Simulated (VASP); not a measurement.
# Ru (Immm) in VASP: single point with LDA

Aim: the single point of Ru with LDA.

Everything below comes from runs of VASP 6.6.1. Logs are shortened: lines on timing, memory, paths and dates and some standing lists are left out, and cuts for length are marked.

## (1) The cell of the first run

The structure is orthorhombic, space group Immm (No. 71). The conventional cell has a = 2.717 Å, b = 4.113 Å, c = 4.931 Å, α = 90.00°, β = 90.00°, γ = 90.00°. Ru (site symmetry mmm) has 10 Ru at 2.72 to 3.49 Å within 3.6 Å.

## (2) Single point, LDA

INCAR reads:

```
ALGO = Normal
EDIFF = 1E-6
ENCUT = 520
GGA = CA
ISIF = 2
ISMEAR = -1
LASPH = T
LCHARG = T
LELF = T
LREAL = F
LVHAR = T
LWAVE = F
NBANDS = 21
NELM = 60
PREC = Accurate
SIGMA = 0.1
```

KPOINTS reads:

```
k-points
0
Gamma
  6 5 8
```

POSCAR reads:

```
Ru
1.0
    4.1132220000      0.0000000000      0.0000000000
    0.0000000000      4.9313010000      0.0000000000
    0.0000000000      0.0000000000      2.7170920000
Ru
2
Direct
    0.0000000000      0.0000000000      0.0000000000
    0.5000000000      0.5000000000      0.5000000000
```

Potentials or basis: VASP PAW LDA potentials, release 64 (Ru_pv).

Started as:

```
cat potpaw_LDA.64/Ru_pv/POTCAR > POTCAR
mpirun -np 1 vasp_std > vasp.out
```

OUTCAR:

```text
EDIFF = 1E-6
   ENCUT = 520
   GGA = CA
   ISIF = 2
   ISMEAR = -1
   LASPH = T
   LREAL = F
   NELM = 60
   PREC = Accurate

 ion  position               nearest neighbor table
   1  0.000  0.000  0.000-
   2  0.500  0.500  0.500-

  LATTYP: Found a simple orthorhombic cell.
 ALAT       =     2.7170920000
 B/A-ratio  =     1.5138324356
 C/A-ratio  =     1.8149186704

  Lattice vectors:

 A1 = (   0.0000000000,   0.0000000000,   2.7170920000)
 A2 = (   4.1132220000,   0.0000000000,   0.0000000000)
 A3 = (   0.0000000000,   4.9313010000,   0.0000000000)

Analysis of symmetry for initial positions (statically):
=====================================================================
 Subroutine PRICEL returns following result:

  LATTYP: Found a body centered orthorhombic cell.
 ALAT       =     2.7170920000
 B/A-ratio  =     1.5138324356
 C/A-ratio  =     1.8149186704

  Lattice vectors:

 A1 = (  -2.0566110000,  -2.4656505000,  -1.3585460000)
 A2 = (   2.0566110000,  -2.4656505000,   1.3585460000)
 A3 = (  -2.0566110000,   2.4656505000,   1.3585460000)

   2 primitive cells build up your supercell.

 Routine SETGRP: Setting up the symmetry group for a
 simple orthorhombic supercell.

 Subroutine GETGRP returns: Found  8 space group operations
 (whereof  8 operations were pure point group operations)
 out of a pool of  8 trial point group operations.

The static configuration has the point symmetry D_2h.

Analysis of symmetry for dynamics (positions and initial velocities):
=====================================================================
 Subroutine PRICEL returns following result:

  LATTYP: Found a body centered orthorhombic cell.
 ALAT       =     2.7170920000
 B/A-ratio  =     1.5138324356
 C/A-ratio  =     1.8149186704

  Lattice vectors:

 A1 = (  -2.0566110000,  -2.4656505000,  -1.3585460000)
 A2 = (   2.0566110000,  -2.4656505000,   1.3585460000)
 A3 = (  -2.0566110000,   2.4656505000,   1.3585460000)

   2 primitive cells build up your supercell.

 Routine SETGRP: Setting up the symmetry group for a
 simple orthorhombic supercell.

 Subroutine GETGRP returns: Found  8 space group operations
 (whereof  8 operations were pure point group operations)
 out of a pool of  8 trial point group operations.

The dynamic configuration has the point symmetry D_2h.

 Subroutine INISYM returns: Found  8 space group operations
 (whereof  8 operations are pure point group operations),
 and found     2 'primitive' translations

----------------------------------------------------------------------------------------

                                     Primitive cell

  volume of cell :      27.5561

  direct lattice vectors                    reciprocal lattice vectors
    -2.056611000 -2.465650500 -1.358546000    -0.243118412 -0.202786242  0.000000000
     2.056611000 -2.465650500  1.358546000     0.000000000 -0.202786242  0.368040537
    -2.056611000  2.465650500  1.358546000    -0.243118412  0.000000000  0.368040537

  length of vectors
     3.486363209  3.486363209  3.486363209     0.316589359  0.420209587  0.441090013

  position of ions in fractional coordinates (direct lattice)
     0.000000000  0.000000000  0.000000000

  ion indices of the primitive-cell ions
   primitive index   ion index
                 1           1

----------------------------------------------------------------------------------------

 KPOINTS: k-points

Automatic generation of k-mesh.
 Grid dimensions read from file:
 generate k-points for:    6    5    8

 Generating k-lattice:

  Cartesian coordinates                     Fractional coordinates (reciprocal lattice)
     0.040519735  0.000000000  0.000000000     0.166666667  0.000000000  0.000000000
     0.000000000  0.040557248  0.000000000     0.000000000  0.200000000  0.000000000
     0.000000000  0.000000000  0.046005067     0.000000000  0.000000000  0.125000000

  Length of vectors
     0.040519735  0.040557248  0.046005067

  Shift w.r.t. Gamma in fractional coordinates (k-lattice)
     0.000000000  0.000000000  0.000000000

 Subroutine IBZKPT returns following result:
 ===========================================

 Found     60 irreducible k-points:

 Following reciprocal coordinates:
            Coordinates               Weight
  0.000000  0.000000  0.000000      1.000000
  0.166667  0.000000  0.000000      2.000000
  0.333333  0.000000  0.000000      2.000000
  0.500000  0.000000  0.000000      1.000000
  0.000000  0.200000  0.000000      2.000000
  0.166667  0.200000  0.000000      4.000000
[... 16 lines left out ...]
  0.333333  0.400000  0.125000      8.000000
  0.500000  0.400000  0.125000      4.000000
 [... further k-points ...]
   k-points           NKPTS =     60   k-points in BZ     NKDIM =     60   number of bands    NBANDS=     21
   number of dos      NEDOS =    301   number of ions     NIONS =      2
   total plane-waves  NPLWV =  25600
   dimension x,y,z NGX =    32 NGY =   40 NGZ =   20
   dimension x,y,z NGXF=    64 NGYF=   80 NGZF=   40
   ions per type =               2
   NGX,Y,Z   is equivalent  to a cutoff of  12.93, 13.48, 12.24 a.u.
   NGXF,Y,Z  is equivalent  to a cutoff of  25.87, 26.97, 24.47 a.u.
 SYSTEM =  unknown system
   PREC   = accura    normal or accurate (medium, high low for compatibility)
   ISTART =      0    job   : 0-new  1-cont  2-samecut
   ICHARG =      2    charge: 1-file 2-atom 10-const
   ISPIN  =      1    spin polarized calculation?
   LNONCOLLINEAR =      F non collinear calculations
   LSORBIT =      F    spin-orbit coupling
   LASPH  =      T    aspherical Exc in radial PAW
   ENCUT  =  520.0 eV  38.22 Ry    6.18 a.u.   7.65  9.17  5.05*2*pi/ulx,y,z
   NELM   =     60;   NELMIN=  2; NELMDL= -5     # of ELM steps
   EDIFF  = 0.1E-05   stopping-criterion for ELM
   LREAL  =      F    real-space projection
   EDIFFG = 0.1E-04   stopping-criterion for IOM
   NSW    =      0    number of steps for IOM
   IBRION =     -1    ionic relax: 0-MD 1-quasi-New 2-CG
   NFREE  =      0    steps in history (QN), initial steepest desc. (CG)
   ISIF   =      2    stress and relaxation
   ISYM   =      2    0-nonsym 1-usesym 2-fastsym
   POTIM  = 0.5000    time-step for ionic-motion
   TEBEG  =    0.0;   TEEND  =   0.0 temperature during run
   PSTRESS=    0.0 pullay stress
   NELECT =      28.0000    total number of electrons
   NUPDOWN=      -1.0000    fix difference up-down
   EMIN   =  10.00;   EMAX   =-10.00  energy-range for DOS
   EFERMI =   0.00;   METHOD = LEGACY
   ISMEAR =    -1;   SIGMA  =   0.10  broadening in eV -4-tet -1-fermi 0-gaus
   EFERMI_NEDOS =   21; number of points for ismear=-14 and -15
   IALGO  =     38    algorithm
   IMIX   =      4    mixing-type and parameters
     AMIX     =   0.40;   BMIX     =  1.00
     AMIX_MAG =   1.60;   BMIX_MAG =  1.00
  volume/ion in A,a.u.               =      27.56       185.96
  Fermi-wavevector in a.u.,A,eV,Ry     =   1.306306  2.468560 23.217454  1.706435
  Thomas-Fermi vector in A             =   2.437117
   LORBIT       =      0    0 simple, 1 ext, 2 COOP (PROOUT), +10 PAW based schemes
   GGA     = CA    functional components
   LHFCALC =     F    Hartree Fock is set to
   AEXX    =    0.0000 exact exchange contribution
   IVDW    =     0    specifies the selected vdW correction
   LEPSILON=     F    determine dielectric tensor
   LRPA    =     F    only Hartree local field effects (RPA)
 non-spin polarized calculation
  energy-cutoff  :      520.00
  volume of cell :       55.11
 maximum number of plane-waves:      1506
 NGX is ok and might be reduce to    32

 number of electron      28.0000005 magnetization

 Free energy of the ion-electron system (eV)
  ---------------------------------------------------
  ext. energy  EPLUGINS =         0.00000000
  ---------------------------------------------------
  free energy    TOTEN  =       -13.72254010 eV

  energy without entropy =      -13.41583596  energy(sigma->0) =      -13.56918803

 E-fermi :   3.4470     XC(G=0): -10.3451

 val. band max:        3.4430213864   @ k =   0.3333   0.2000   0.1250
 cond. band min:       3.4536080680   @ k =   0.3333   0.0000   0.1250
 fundamental gap:      0.0105866816
 Fermi energy:         3.4469828152

 k-point     1 :       0.0000    0.0000    0.0000
  band No.  band energies     occupation
      1     -38.5604      2.00000
      2     -38.5504      2.00000
      3     -38.4660      2.00000
      4     -38.4456      2.00000
      5     -38.4110      2.00000
      6     -38.4103      2.00000
[... 13 lines left out ...]
     20       8.7189      0.00000
     21      13.6597      0.00000

 k-point     2 :       0.1667    0.0000    0.0000
  band No.  band energies     occupation
      1     -38.5597      2.00000
      2     -38.5511      2.00000
      3     -38.4623      2.00000
      4     -38.4441      2.00000
      5     -38.4146      2.00000
      6     -38.4135      2.00000
[... 13 lines left out ...]
     20       9.3613      0.00000
     21      13.4420      0.00000

 k-point     3 :       0.3333    0.0000    0.0000
  band No.  band energies     occupation
      1     -38.5578      2.00000
      2     -38.5528      2.00000
      3     -38.4521      2.00000
      4     -38.4393      2.00000
      5     -38.4246      2.00000
      6     -38.4217      2.00000
[... 13 lines left out ...]
     20       9.7207      0.00000
     21      11.6593      0.00000
[... 457 lines left out ...]
 k-point    23 :       0.3333    0.4000    0.1250
  band No.  band energies     occupation
      1     -38.6278      2.00000
      2     -38.6264      2.00000
      3     -38.4515      2.00000
      4     -38.4447      2.00000
      5     -38.4094      2.00000
      6     -38.4033      2.00000
[... 13 lines left out ...]
     20       8.2330      0.00000
     21      14.6583      0.00000

 k-point    24 :       0.5000    0.4000    0.1250
  band No.  band energies     occupation
      1     -38.6270      2.00000
      2     -38.6270      2.00000
      3     -38.4515      2.00000
      4     -38.4515      2.00000
      5     -38.4037      2.00000
      6     -38.4037      2.00000
[... 13 lines left out ...]
     20       6.4684      0.00000
     21      14.6584      0.00000

 [... further k-points ...]

------------------------ aborting loop because EDIFF is reached ----------------------------------------

  FORCE on cell =-STRESS in cart. coord.  units (eV):
  Direction    XX          YY          ZZ          XY          YZ          ZX
  --------------------------------------------------------------------------------------
  -------------------------------------------------------------------------------------
  Total       -9.7345591    -10.6542775    -14.8665100      0.0000000      0.0000000     -0.0000000
  in kB     -282.9950654   -309.7323596   -432.1869062      0.0000000      0.0000000     -0.0000000
  external PRESSURE =    -341.6381104 kB  Pullay stress =       0.0000000 kB

 VOLUME and BASIS-vectors are now :
 -----------------------------------------------------------------------------
  energy-cutoff  :      520.00
  volume of cell :       55.11
      direct lattice vectors                 reciprocal lattice vectors
     4.113222000  0.000000000  0.000000000     0.243118412  0.000000000  0.000000000
     0.000000000  4.931301000  0.000000000     0.000000000  0.202786242  0.000000000
     0.000000000  0.000000000  2.717092000     0.000000000  0.000000000  0.368040537

 POSITION                                       TOTAL-FORCE (eV/Angst)
 -----------------------------------------------------------------------------------
      0.00000      0.00000      0.00000         0.000000     -0.000000      0.000000
      2.05661      2.46565      1.35855        -0.000000      0.000000     -0.000000
 -----------------------------------------------------------------------------------
    total drift:                                0.000000     -0.000000     -0.000000

  FREE ENERGIE OF THE ION-ELECTRON SYSTEM (eV)
  ---------------------------------------------------
  free  energy   TOTEN  =       -13.7225401045 eV

  energy  without entropy=      -13.4158359583  energy(sigma->0) =      -13.56918803
```

Run time: 38 s. Hardware: 1 thread of Intel Xeon (Emerald Rapids), shared host; peak memory 0.18 GiB.

What came out:

| Quantity | Value |
| --- | --- |
| Free energy | -13.7225 eV |
| Pressure | -34.2 GPa |
| Band gap on the k mesh | zero (bands 14 and 15 overlap by 1.28 eV) |

Levels at points of the mesh, in eV from the Fermi level:
| k point | band 10 | band 11 | band 12 | band 13 | band 14 | band 15 | band 16 | band 17 | band 18 | band 19 |
| --- | --- | --- | --- | --- | --- | --- | --- | --- | --- | --- |
| (0.00, 0.00, 0.00) | -2.07 | -1.73 | 0.03 | 0.31 | 0.45 | 0.54 | 0.79 | 0.85 | 2.31 | 4.87 |
| (0.50, 0.00, 0.00) | -1.68 | -1.27 | -1.27 | 0.10 | 0.10 | 0.55 | 0.55 | 0.58 | 0.58 | 6.65 |
| (0.00, 0.00, 0.50) | -1.87 | -0.58 | -0.58 | -0.41 | -0.41 | -0.23 | -0.23 | 3.81 | 3.81 | 9.56 |
| (0.50, 0.00, 0.50) | -2.39 | 0.07 | 0.07 | 0.21 | 0.21 | 0.97 | 0.97 | 3.36 | 3.36 | 7.66 |

Caveat: the stress differs along the axes, from -43 to -28 GPa.
